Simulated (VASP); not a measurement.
Crystal: As2Se.

```xyz
6
Lattice="4.8595 0.0000 0.0000 -2.4297 4.2084 0.0000 0.0000 0.0000 7.6863" Properties=species:S:1:pos:R:3 pbc="T T T"
As    0.0000    2.8056    3.4896
As    2.4297    1.4028    7.3327
As    0.0000    2.8056    0.3536
As    2.4297    1.4028    4.1967
Se    0.0000    0.0000    1.9216
Se    0.0000    0.0000    5.7647
```

The cell was generated, and may not be a known phase.

* Program: VASP 6.6.1
* Task: relaxation of cell and atoms
* Functional: PBE
* Potentials or basis: VASP PAW PBE potentials, release 64 (As, Se)
* Cutoff: 500 eV
* k mesh: 4 × 4 × 2
* Occupations: gaussian, width 0.2 eV
* Spin: no spin polarisation

At the start: pressure -9.6 GPa; volume 26.20 Å³/atom.

Question: Where does the relaxation end?

Answer: Over 12 steps the energy falls by 233.2 meV/atom and the volume is 21.76 Å³/atom (-17.0 %); space group P6_3/mmc (No. 194, to 0.1 Å) before and after.

The path:
```csv
step,energy change (eV),largest force (eV/Å),pressure (GPa),volume (Å³)
1,0.0000,0.4475,-9.58,157.19
2,-1.1233,0.4061,1.95,124.13
3,-1.1393,0.4024,0.24,126.93
4,-1.1390,0.4018,-0.08,127.50
5,-1.1697,0.4128,-0.10,127.53
6,-1.2592,0.3717,-0.03,127.64
7,-1.3607,0.1669,1.06,127.85
8,-1.3569,0.1838,0.50,127.78
9,-1.3651,0.0295,0.76,127.82
10,-1.3884,0.0303,-0.74,131.79
11,-1.3884,0.0284,-0.70,131.67
12,-1.3992,0.0470,0.33,130.55
```

Final structure:
```yaml
crystal:
  lattice:
    - [4.43887, 0.00000, 0.00000]
    - [-2.21944, 3.84417, 0.00000]
    - [0.00000, 0.00000, 7.65051]
  atoms:
    - { symbol: As, position: [0.33333, 0.66667, 0.42196] }
    - { symbol: As, position: [0.66667, 0.33333, 0.92196] }
    - { symbol: As, position: [0.33333, 0.66667, 0.07804] }
    - { symbol: As, position: [0.66667, 0.33333, 0.57804] }
    - { symbol: Se, position: [0.00000, 0.00000, 0.25000] }
    - { symbol: Se, position: [0.00000, 0.00000, 0.75000] }
```

Caveat: the k points lie up to 0.41 Å⁻¹ apart in the final cell, too coarse for converged energies and pressures of a metal; the volume moved by over 15 % at a fixed basis, so the end points are rough; the relaxation stopped at a loose force limit of 0.08 eV/Å, so its end isn't a converged minimum.

The PBE cell relaxation behind this (6 atoms in its input) took 4 min of wall time on one MPI rank of Intel Xeon (Emerald Rapids). Launch command: `mpirun -np 1 vasp_std > vasp.out`. The host was shared with other jobs.
